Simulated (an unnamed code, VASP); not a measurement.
**BeTe in VASP and in the unnamed code**

INCAR

```
PREC     = Accurate       # precision mode
ENCUT    = 600            # plane-wave cutoff, eV
EDIFF    = 1E-6           # SCF threshold, eV
ISMEAR   = 0              # smearing method
SIGMA    = 0.1            # smearing width, eV
LREAL    = F              # projectors in reciprocal space
LASPH    = T              # aspherical terms in the spheres
NELM     = 60             # most SCF steps
ALGO     = Normal         # electronic algorithm
ISIF     = 3              # what is computed and relaxed
LWAVE    = F              # write WAVECAR
LCHARG   = F              # write CHGCAR
GGA      = PE             # functional
IBRION   = 2              # ionic algorithm
NSW      = 90             # ionic steps
EDIFFG   = -0.04          # ionic threshold
```

Contents of KPOINTS:

```
Automatic mesh
0
Gamma
  4 4 4
```

File POSCAR:

```
BeTe
1.0
    4.3842144300      0.0000000000      0.0000000000
    0.0000000000      4.3842144300      0.0000000000
    0.0000000000      0.0000000000      4.3397495900
Be Te
2 2
Direct
    0.0000000000      0.0000000000      0.5000000000
    0.5000000000      0.5000000000      0.5000000000
    0.5000000000      0.0000000000      0.8971372500
    0.0000000000      0.5000000000      0.1028627500
```

Input for the unnamed code:

```yaml
crystal:
  lattice:
    - [4.38421443, 0.0, 0.0]
    - [0.0, 4.38421443, 0.0]
    - [0.0, 0.0, 4.33974959]
  atoms:
    - { symbol: Be, position: [0.0, 0.0, 0.5] }
    - { symbol: Be, position: [0.5, 0.5, 0.5] }
    - { symbol: Te, position: [0.5, 0.0, 0.89713725] }
    - { symbol: Te, position: [0.0, 0.5, 0.10286275] }
basis:
  ecutwfc: 420
kpoints:
  mp_grid: { grid: [4, 4, 4] }
hamiltonian:
  xc: pbe
scf:
  occupations: { method: gaussian, width: 0.1 }
  lower_state_search: "off"
output:
  forces: true
  stress: true
  eigenvalues: true
relax:
  adjacent_minimum: "off"
  f_tol: 0.04
  max_steps: 70
  cell: { stress_tol: 0.4 }
```

Alike in both runs: task relaxation of cell and atoms; functional PBE; k mesh 4 × 4 × 4; occupations gaussian, width 0.1 eV; no spin polarisation.

|  | VASP | unnamed code |
| --- | --- | --- |
| version | VASP 6.6.1 | unnamed code |
| potentials or method | VASP PAW PBE potentials, release 64 (Be, Te), cutoff 600 eV | scalar-relativistic, plane waves, PAW |
| valence electrons in the cell | 16 | 36 |

VASP gave:

* gap on the k mesh at the Fermi level, each at its own relaxed structure (eV): 2.02
* relaxed volume (Å³/atom): 26.67
* relaxed length of the cell vector where the two differ most in proportion (Å): 6.903

Task: What did the unnamed code give for the same quantities?

Result: gap on the k mesh at the Fermi level, each at its own relaxed structure (eV): 2.04; relaxed volume (Å³/atom): 27.53; relaxed length of the cell vector where the two differ most in proportion (Å): 7.110.

VASP's potentials hold 16 valence electrons a cell and the unnamed code's 36, so a difference there can come from the potentials and not from the codes.

Neither program's run includes spin-orbit coupling. Noted on VASP's run: the volume moved by over 15 %.

Time and hardware:

|  | VASP | unnamed code |
| --- | --- | --- |
| wall time | not given | 43 s |
| run on | 1 core | 1 thread |
| processor | Intel Xeon 8259CL | Arm Neoverse V2 |
| launch command | `mpirun -np 1 vasp_std > vasp.out` | `dft run input.yaml --threads 1 --pin off --max-ram 2560MiB --backend cpu --events-out ev --progress --plain --runs-dir out` |

Each time is that of a single run on a shared host, so it is rough. The unnamed code's time covers its whole relaxation, of 21 steps. The unnamed code was a development build.
